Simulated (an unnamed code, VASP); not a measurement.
Ti3Al2 in VASP and in the unnamed code

Contents of INCAR:

```
PREC = Accurate
ENCUT = 520
EDIFF = 1E-6
ISMEAR = 0
SIGMA = 0.1
LREAL = F
LASPH = T
NELM = 100
ALGO = Fast
ISIF = 2
LWAVE = F
LCHARG = T
GGA = PE
LELF = T
LVHAR = T
NBANDS = 53
```

File KPOINTS:

```
regular mesh
0
Gamma
  4 4 2
```

File POSCAR:

```
Ti3Al2
1.0
    4.5301770755      0.0000000000      0.0000000000
   -0.3669282754      4.6079848431      0.0000000000
   -1.8713358062     -1.4596379065      9.2638985847
Ti Al
6 4
Direct
    0.3834508222      0.0546155523      0.5654118838
    0.5362237122      0.0239476382      0.0302561612
    0.9788991682      0.1077531131      0.7235806017
    0.1544741565      0.0009201222      0.2218118641
    0.9462393237      0.5263622461      0.5548188743
    0.0934917018      0.3988821371      0.0389148329
    0.4919138123      0.5541936544      0.7646236585
    0.6294442407      0.5101652757      0.2421810264
    0.8128239203      0.9787355223      0.4223105365
    0.9730391423      0.8444247387      0.9360905605
```

Input for the unnamed code:

```yaml
crystal:
  lattice:
    - [4.5301770755, 0.0, 0.0]
    - [-0.3669282754, 4.6079848431, 0.0]
    - [-1.8713358062, -1.4596379065, 9.2638985847]
  atoms:
    - { symbol: Ti, position: [0.3834508222, 0.0546155523, 0.5654118838] }
    - { symbol: Ti, position: [0.5362237122, 0.0239476382, 0.0302561612] }
    - { symbol: Ti, position: [0.9788991682, 0.1077531131, 0.7235806017] }
    - { symbol: Ti, position: [0.1544741565, 0.0009201222, 0.2218118641] }
    - { symbol: Ti, position: [0.9462393237, 0.5263622461, 0.5548188743] }
    - { symbol: Ti, position: [0.0934917018, 0.3988821371, 0.0389148329] }
    - { symbol: Al, position: [0.4919138123, 0.5541936544, 0.7646236585] }
    - { symbol: Al, position: [0.6294442407, 0.5101652757, 0.2421810264] }
    - { symbol: Al, position: [0.8128239203, 0.9787355223, 0.4223105365] }
    - { symbol: Al, position: [0.9730391423, 0.8444247387, 0.9360905605] }
basis:
  ecutwfc: 420
kpoints:
  mp_grid: { grid: [4, 4, 2] }
hamiltonian:
  xc: pbe
scf:
  occupations: { method: gaussian, width: 0.1 }
  lower_state_search: "off"
output:
  forces: true
  stress: true
  eigenvalues: true
```

Change from the starting cell: the structure that the rattled cell fell into.

Alike in both runs: task single point; functional PBE; k mesh 4 × 4 × 2; occupations gaussian, width 0.1 eV; no spin polarisation.

|  | VASP | unnamed code |
| --- | --- | --- |
| version | VASP 6.6.1 | unnamed code |
| potentials or method | VASP PAW PBE potentials, release 64 (Ti_sv, Al), cutoff 520 eV | scalar-relativistic, plane waves, PAW |
| valence electrons in the cell | 84 | 84 |

|  | VASP | unnamed code | unnamed code less VASP |
| --- | --- | --- | --- |
| gap on the k mesh at the Fermi level (eV) | none | none | - |
| pressure (GPa) | -0.4 | -0.4 | +0.04 |
| traceless stress, the component that is largest in VASP (GPa) | 1.52 | 1.52 | +0.004 |
| rms of the force components (eV/Å) | 0.316 | 0.315 | -0.0009 |

Atom by atom the forces differ by 0.003 eV/Å (rms over components). A gap of «none» marks a metal or a gap that the smearing closes. The functional is the same, so the differences come from potentials, cutoffs and numerics.

Cost of the runs:

|  | VASP | unnamed code |
| --- | --- | --- |
| wall time | not given | 13 s |
| run on | 1 core | 1 thread |
| processor | Intel Xeon 8259CL | Intel Xeon at 2.6 GHz (Ice Lake) |
| launch command | `mpirun -np 1 vasp_std > vasp.out` | `dft run input.yaml --threads 1 --pin off --max-ram 2560MiB --backend cpu --events-out ev --progress --plain --runs-dir out` |

Each run was timed once on a host shared with other jobs, which can slow it. A time includes anything else that the run computed. The unnamed code was a development build.
